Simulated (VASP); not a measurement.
# SnO2 (C2) in VASP: further runs

SnO2 is run at these levels: LDA; tasks: single point.

Program: VASP 6.6.1. These are calculated values, not measurements. Logs are shortened: lines on timing, memory, paths and dates and some standing lists are left out, and cuts for length are marked.

## 1. The cell of the first run

It takes space group C2 (No. 5, monoclinic). Conventional cell: a = 5.602 Å, b = 3.234 Å, c = 5.151 Å, α = 90.00°, β = 111.25°, γ = 90.00°. Sn (site symmetry 2) has 6 O at 2.07 to 2.18 Å within 2.7 Å. Within 2.8 Å of O (site symmetry 1) lie 3 Sn at 2.07 to 2.18 Å and 3 O at 2.76 Å.

## 2. Single point, LDA (all Sn atoms moved +0.075 Å, as atom 1 along Cartesian [1 0 0])

INCAR

```
SYSTEM = SnO2
PREC = Accurate
ENCUT = 520
EDIFF = 1E-6
ISMEAR = 0
SIGMA = 0.05
LREAL = .False.
LASPH = .True.
NELM = 60
ALGO = Normal
ISIF = 2
LWAVE = .False.
LCHARG = .False.
GGA = CA
NBANDS = 20
```

KPOINTS

```
Automatic mesh
0
Gamma
  12 12 12
  0 0 0
```

POSCAR

```
SnO2
1.0
    1.6170930752      0.9336291223      4.8005925840
   -1.6170930752      0.9336291223      4.8005925840
    0.0000000000     -1.8672582446      4.8005925840
Sn O
1 2
Direct
    0.5231897598      0.4768102402      0.5000000000
    0.2371700000      0.2371700000      0.2371700000
    0.7628300000      0.7628300000      0.7628300000
```

Potentials or basis: VASP PAW LDA potentials, release 64 (Sn_d, O).

Launch:

```bash
$ cat potpaw_LDA.64/Sn_d/POTCAR potpaw_LDA.64/O/POTCAR > POTCAR
$ mpirun -np 1 vasp_std > vasp.out
```

OUTCAR:

```text
SYSTEM = SnO2
   PREC = Accurate
   ENCUT = 520
   EDIFF = 1E-6
   ISMEAR = 0
   LREAL = .False.
   LASPH = .True.
   NELM = 60
   ISIF = 2
   GGA = CA

 ion  position               nearest neighbor table
   1  0.523  0.477  0.500-   2 2.07   3 2.07   3 2.13   2 2.13   2 2.18   3 2.18
   2  0.237  0.237  0.237-   1 2.07   1 2.13   1 2.18
   3  0.763  0.763  0.763-   1 2.07   1 2.13   1 2.18

  LATTYP: Found a trigonal (rhomboedric) cell.
 ALAT       =     5.1509554948
 COS(alpha) =     0.8028828391

  Lattice vectors:

 A1 = (   1.6170930752,   0.9336291223,   4.8005925840)
 A2 = (  -1.6170930752,   0.9336291223,   4.8005925840)
 A3 = (   0.0000000000,  -1.8672582446,   4.8005925840)

Analysis of symmetry for initial positions (statically):
=====================================================================
 Subroutine PRICEL returns:
 Original cell was already a primitive cell.

 Routine SETGRP: Setting up the symmetry group for a
 trigonal (rhombohedral) supercell.

 Subroutine GETGRP returns: Found  2 space group operations
 (whereof  2 operations were pure point group operations)
 out of a pool of 12 trial point group operations.

The static configuration has the point symmetry C_2 .

Analysis of symmetry for dynamics (positions and initial velocities):
=====================================================================
 Subroutine PRICEL returns:
 Original cell was already a primitive cell.

 Routine SETGRP: Setting up the symmetry group for a
 trigonal (rhombohedral) supercell.

 Subroutine GETGRP returns: Found  2 space group operations
 (whereof  2 operations were pure point group operations)
 out of a pool of 12 trial point group operations.

The dynamic configuration has the point symmetry C_2 .

 Subroutine INISYM returns: Found  2 space group operations
 (whereof  2 operations are pure point group operations),
 and found     1 'primitive' translations

----------------------------------------------------------------------------------------

                                     Primitive cell

  volume of cell :      43.4866

  direct lattice vectors                    reciprocal lattice vectors
     1.617093075  0.933629122  4.800592584     0.309196797  0.178514854  0.069435872
    -1.617093075  0.933629122  4.800592584    -0.309196797  0.178514854  0.069435872
     0.000000000 -1.867258245  4.800592584     0.000000000 -0.357029708  0.069435872

  length of vectors
     5.150955495  5.150955495  5.150955495     0.363719058  0.363719058  0.363719058

  position of ions in fractional coordinates (direct lattice)
     0.523189760  0.476810240  0.500000000
     0.237170000  0.237170000  0.237170000
     0.762830000  0.762830000  0.762830000

  ion indices of the primitive-cell ions
   primitive index   ion index
                 1           1
                 2           2
                 3           3

----------------------------------------------------------------------------------------

 KPOINTS: Automatic mesh

Automatic generation of k-mesh.
 Grid dimensions read from file:
 generate k-points for:   12   12   12

 Generating k-lattice:

  Cartesian coordinates                     Fractional coordinates (reciprocal lattice)
     0.025766400  0.014876238  0.005786323     0.083333333  0.000000000 -0.000000000
    -0.025766400  0.014876238  0.005786323     0.000000000  0.083333333 -0.000000000
     0.000000000 -0.029752476  0.005786323    -0.000000000 -0.000000000  0.083333333

  Length of vectors
     0.030309921  0.030309921  0.030309921

  Shift w.r.t. Gamma in fractional coordinates (k-lattice)
     0.000000000  0.000000000  0.000000000

 Subroutine IBZKPT returns following result:
 ===========================================

 Found    476 irreducible k-points:

 Following reciprocal coordinates:
            Coordinates               Weight
  0.000000  0.000000  0.000000      1.000000
  0.083333 -0.000000  0.000000      4.000000
  0.000000  0.000000  0.083333      2.000000
  0.166667  0.000000  0.000000      4.000000
  0.000000  0.000000  0.166667      2.000000
  0.250000  0.000000  0.000000      4.000000
[... 16 lines left out ...]
 -0.333333  0.000000 -0.083333      4.000000
  0.083333  0.000000  0.333333      4.000000
 [... further k-points ...]
   k-points           NKPTS =    476   k-points in BZ     NKDIM =    476   number of bands    NBANDS=     20
   number of dos      NEDOS =    301   number of ions     NIONS =      3
   total plane-waves  NPLWV =  64000
   dimension x,y,z NGX =    40 NGY =   40 NGZ =   40
   dimension x,y,z NGXF=    80 NGYF=   80 NGZF=   80
   ions per type =               1   2
   NGX,Y,Z   is equivalent  to a cutoff of  12.91, 12.91, 12.91 a.u.
   NGXF,Y,Z  is equivalent  to a cutoff of  25.82, 25.82, 25.82 a.u.
 SYSTEM =  SnO2
   PREC   = accura    normal or accurate (medium, high low for compatibility)
   ISTART =      0    job   : 0-new  1-cont  2-samecut
   ICHARG =      2    charge: 1-file 2-atom 10-const
   ISPIN  =      1    spin polarized calculation?
   LNONCOLLINEAR =      F non collinear calculations
   LSORBIT =      F    spin-orbit coupling
   LASPH  =      T    aspherical Exc in radial PAW
   ENCUT  =  520.0 eV  38.22 Ry    6.18 a.u.   9.58  9.58  9.58*2*pi/ulx,y,z
   NELM   =     60;   NELMIN=  2; NELMDL= -5     # of ELM steps
   EDIFF  = 0.1E-05   stopping-criterion for ELM
   LREAL  =      F    real-space projection
   EDIFFG = 0.1E-04   stopping-criterion for IOM
   NSW    =      0    number of steps for IOM
   IBRION =     -1    ionic relax: 0-MD 1-quasi-New 2-CG
   NFREE  =      0    steps in history (QN), initial steepest desc. (CG)
   ISIF   =      2    stress and relaxation
   ISYM   =      2    0-nonsym 1-usesym 2-fastsym
   POTIM  = 0.5000    time-step for ionic-motion
   TEBEG  =    0.0;   TEEND  =   0.0 temperature during run
   PSTRESS=    0.0 pullay stress
   NELECT =      26.0000    total number of electrons
   NUPDOWN=      -1.0000    fix difference up-down
   EMIN   =  10.00;   EMAX   =-10.00  energy-range for DOS
   EFERMI =   0.00;   METHOD = LEGACY
   ISMEAR =     0;   SIGMA  =   0.05  broadening in eV -4-tet -1-fermi 0-gaus
   EFERMI_NEDOS =   21; number of points for ismear=-14 and -15
   IALGO  =     38    algorithm
   IMIX   =      4    mixing-type and parameters
     AMIX     =   0.40;   BMIX     =  1.00
     AMIX_MAG =   1.60;   BMIX_MAG =  1.00
  volume/ion in A,a.u.               =      14.50        97.82
  Fermi-wavevector in a.u.,A,eV,Ry     =   1.379158  2.606231 25.879336  1.902078
  Thomas-Fermi vector in A             =   2.504154
   LORBIT       =      0    0 simple, 1 ext, 2 COOP (PROOUT), +10 PAW based schemes
   GGA     = CA    functional components
   LHFCALC =     F    Hartree Fock is set to
   AEXX    =    0.0000 exact exchange contribution
   IVDW    =     0    specifies the selected vdW correction
   LEPSILON=     F    determine dielectric tensor
   LRPA    =     F    only Hartree local field effects (RPA)
 non-spin polarized calculation
 Gauss-broadening in eV      SIGMA  =   0.05
  energy-cutoff  :      520.00
  volume of cell :       43.49
 maximum number of plane-waves:      1188
 NGX is ok and might be reduce to    40

 number of electron      26.0000004 magnetization

 Free energy of the ion-electron system (eV)
  ---------------------------------------------------
  ext. energy  EPLUGINS =         0.00000000
  ---------------------------------------------------
  free energy    TOTEN  =       -20.40222181 eV

  energy without entropy =      -20.40222181  energy(sigma->0) =      -20.40222181

 E-fermi :   3.2799     XC(G=0): -10.5607

 val. band max:        2.9862676595   @ k =  -0.1667   0.1667   0.0000
 cond. band min:       4.7510858825   @ k =   0.0000   0.0000   0.0000
 fundamental gap:      1.7648182230
 Fermi energy:         3.2798665221

 k-point     1 :       0.0000    0.0000    0.0000
  band No.  band energies     occupation
      1     -16.9062      2.00000
      2     -16.7466      2.00000
      3     -16.7221      2.00000
      4     -16.5276      2.00000
      5     -16.5238      2.00000
      6     -14.7509      2.00000
[... 12 lines left out ...]
     19      19.6617      0.00000
     20      19.9066      0.00000

 k-point     2 :       0.0833   -0.0000    0.0000
  band No.  band energies     occupation
      1     -16.8821      2.00000
      2     -16.7931      2.00000
      3     -16.7090      2.00000
      4     -16.5409      2.00000
      5     -16.5249      2.00000
      6     -14.6987      2.00000
[... 12 lines left out ...]
     19      18.2844      0.00000
     20      19.9310      0.00000

 k-point     3 :       0.0000    0.0000    0.0833
  band No.  band energies     occupation
      1     -16.8825      2.00000
      2     -16.7874      2.00000
      3     -16.7142      2.00000
      4     -16.5384      2.00000
      5     -16.5277      2.00000
      6     -14.6980      2.00000
[... 12 lines left out ...]
     19      18.2966      0.00000
     20      19.9035      0.00000

 k-point     4 :       0.1667    0.0000    0.0000
  band No.  band energies     occupation
      1     -16.9580      2.00000
      2     -16.7886      2.00000
      3     -16.6721      2.00000
      4     -16.5665      2.00000
      5     -16.5217      2.00000
      6     -14.5367      2.00000
[... 12 lines left out ...]
     19      16.9876      0.00000
     20      20.0700      0.00000

 k-point     5 :       0.0000    0.0000    0.1667
  band No.  band energies     occupation
      1     -16.9508      2.00000
      2     -16.7926      2.00000
      3     -16.6755      2.00000
      4     -16.5652      2.00000
      5     -16.5239      2.00000
      6     -14.5335      2.00000
[... 12 lines left out ...]
     19      17.0049      0.00000
     20      20.0408      0.00000
[... 353 lines left out ...]
      6     -14.3522      2.00000
[... 12 lines left out ...]
     19      16.4724      0.00000
     20      19.2894      0.00000

 k-point    22 :       0.3333    0.0833    0.0000
  band No.  band energies     occupation
      1     -17.2215      2.00000
      2     -16.7295      2.00000
      3     -16.6251      2.00000
      4     -16.5711      2.00000
      5     -16.4743      2.00000
      6     -14.0228      2.00000
[... 12 lines left out ...]
     19      15.9227      0.00000
     20      18.2967      0.00000

 k-point    23 :      -0.3333    0.0000   -0.0833
  band No.  band energies     occupation
      1     -17.2239      2.00000
      2     -16.7269      2.00000
      3     -16.6238      2.00000
      4     -16.5727      2.00000
      5     -16.4734      2.00000
      6     -14.0263      2.00000
[... 12 lines left out ...]
     19      15.9222      0.00000
     20      18.2891      0.00000

 k-point    24 :       0.0833    0.0000    0.3333
  band No.  band energies     occupation
      1     -17.2144      2.00000
      2     -16.7381      2.00000
      3     -16.6240      2.00000
      4     -16.5719      2.00000
      5     -16.4755      2.00000
      6     -14.0156      2.00000
[... 12 lines left out ...]
     19      15.9635      0.00000
     20      18.2893      0.00000

 [... further k-points ...]
[... 5 lines left out ...]
  --------------------------------------------------------------------------------------
  -------------------------------------------------------------------------------------
  Total       -2.2365929     -2.3897246     -1.8199581      0.0000000      0.1453618      0.0000000
  in kB      -82.4028088    -88.0446412    -67.0527296      0.0000000      5.3555646      0.0000000
  external PRESSURE =     -79.1667265 kB  Pullay stress =       0.0000000 kB

 VOLUME and BASIS-vectors are now :
 -----------------------------------------------------------------------------
  energy-cutoff  :      520.00
  volume of cell :       43.49
      direct lattice vectors                 reciprocal lattice vectors
     1.617093075  0.933629122  4.800592584     0.309196797  0.178514854  0.069435872
    -1.617093075  0.933629122  4.800592584    -0.309196797  0.178514854  0.069435872
     0.000000000 -1.867258245  4.800592584     0.000000000 -0.357029708  0.069435872

 POSITION                                       TOTAL-FORCE (eV/Angst)
 -----------------------------------------------------------------------------------
      0.07500      0.00000      7.20089        -0.938101      0.000000     -0.000000
      0.00000      0.00000      3.41567         0.469050      0.071876     -0.555631
      0.00000      0.00000     10.98611         0.469050     -0.071876      0.555631
 -----------------------------------------------------------------------------------
    total drift:                                0.000070     -0.000000      0.000000

  FREE ENERGIE OF THE ION-ELECTRON SYSTEM (eV)
  ---------------------------------------------------
  free  energy   TOTEN  =       -20.4022218119 eV

  energy  without entropy=      -20.4022218119  energy(sigma->0) =      -20.40222181
```

Wall time 4.8 min (1 thread of Intel Xeon 6975P-C (Granite Rapids), shared host); peak memory 0.49 GiB.

Results:

| Property | Result |
| --- | --- |
| Free energy | -20.4022 eV |
| Pressure | -7.9 GPa |
| Largest force | 0.938 eV/Å |
| Band gap on the k mesh | 1.76 eV (least direct gap 1.89 eV) |

Forces on the atoms (eV/Å):
```
Sn  -0.938  0.000  0.000
O    0.469  0.072 -0.556
O    0.469 -0.072  0.556
```

Levels at points of the mesh, in eV from the valence-band top:
```csv
k point,band 10,band 11,band 12,band 13,band 14,band 15,band 16,band 17
"(0.00, 0.00, 0.00)",-1.32,-0.89,-0.88,-0.12,1.76,5.51,10.73,10.77
"(0.50, 0.00, 0.00)",-2.98,-1.48,-0.61,-0.58,5.13,7.51,9.78,12.03
"(0.00, 0.00, 0.50)",-2.96,-1.49,-0.61,-0.58,5.11,7.52,9.78,11.94
"(0.50, 0.50, 0.00)",-3.05,-1.15,-0.47,-0.03,4.83,6.71,10.47,10.94
"(0.50, 0.00, 0.50)",-3.07,-1.14,-0.47,-0.02,4.84,6.69,10.47,10.95
"(0.50, 0.50, 0.50)",-1.37,-1.32,-0.84,-0.84,3.04,5.46,10.94,10.97
```

Caveat: the cell differs from its parent crystal (all Sn atoms moved +0.075 Å, as atom 1 along Cartesian [1 0 0]); the cell stands under tension; spin-orbit coupling is left out, which moves the levels of the heavy elements. A k mesh can miss the band edges.

## 3. Single point, LDA (all Sn atoms moved +0.025 Å, as atom 1 along Cartesian [1 0 0])

INCAR

```
  PREC = Accurate
  ENCUT = 520
  EDIFF = 1E-6
  ISMEAR = 0
  SIGMA = 0.05
  LREAL = False
  LASPH = True
  NELM = 80
  ALGO = Normal
  ISIF = 2
  LWAVE = False
  LCHARG = False
  NBANDS = 20
```

KPOINTS

```
regular mesh
0
Gamma
  12 12 12
```

POSCAR: that of step 2 with these lines changed.

```diff
@@ -8,3 +8,3 @@
 Direct
-    0.5231897598      0.4768102402      0.5000000000
+    0.5077299199      0.4922700801      0.5000000000
     0.2371700000      0.2371700000      0.2371700000
```

Potentials or basis: VASP PAW LDA potentials, release 64 (Sn_d, O).

Launch:

```bash
$ cat potpaw_LDA.64/Sn_d/POTCAR potpaw_LDA.64/O/POTCAR > POTCAR
$ mpirun -np 1 vasp_std > vasp.out
```

Run time: 5 min. Hardware: 1 thread of Intel Xeon 6975P-C (Granite Rapids), shared host; peak memory 0.48 GiB.

It converged, with:

* Free energy: -20.4333 eV
* Pressure: -8.4 GPa
* Largest force: 0.630 eV/Å
* Band gap on the k mesh: 1.77 eV (least direct gap 1.90 eV)

Forces on the atoms (eV/Å):
```
Sn  -0.309  0.000  0.000
O    0.154  0.008 -0.611
O    0.154 -0.008  0.611
```

Stress tensor (GPa, compression positive):
```
-9.02  0.00  0.00
 0.00 -9.08  0.06
 0.00  0.06 -7.12
```

Levels at points of the mesh, in eV from the valence-band top:
| k point | band 11 | band 12 | band 13 | band 14 | band 15 | band 16 |
| --- | --- | --- | --- | --- | --- | --- |
| (0.00, 0.00, 0.00) | -0.90 | -0.90 | -0.13 | 1.77 | 5.50 | 10.74 |
| (0.50, 0.00, 0.00) | -1.48 | -0.61 | -0.58 | 5.14 | 7.49 | 9.77 |
| (0.00, 0.00, 0.50) | -1.48 | -0.61 | -0.58 | 5.13 | 7.50 | 9.77 |
| (0.50, 0.50, 0.00) | -1.15 | -0.47 | -0.02 | 4.85 | 6.68 | 10.46 |
| (0.50, 0.00, 0.50) | -1.15 | -0.47 | -0.02 | 4.85 | 6.68 | 10.46 |
| (0.50, 0.50, 0.50) | -1.33 | -0.85 | -0.85 | 3.05 | 5.45 | 10.92 |

Caveat: the cell differs from its parent crystal (all Sn atoms moved +0.025 Å, as atom 1 along Cartesian [1 0 0]); the cell stands under tension; spin-orbit coupling is left out, which moves the levels of the heavy elements. A k mesh can miss the band edges.
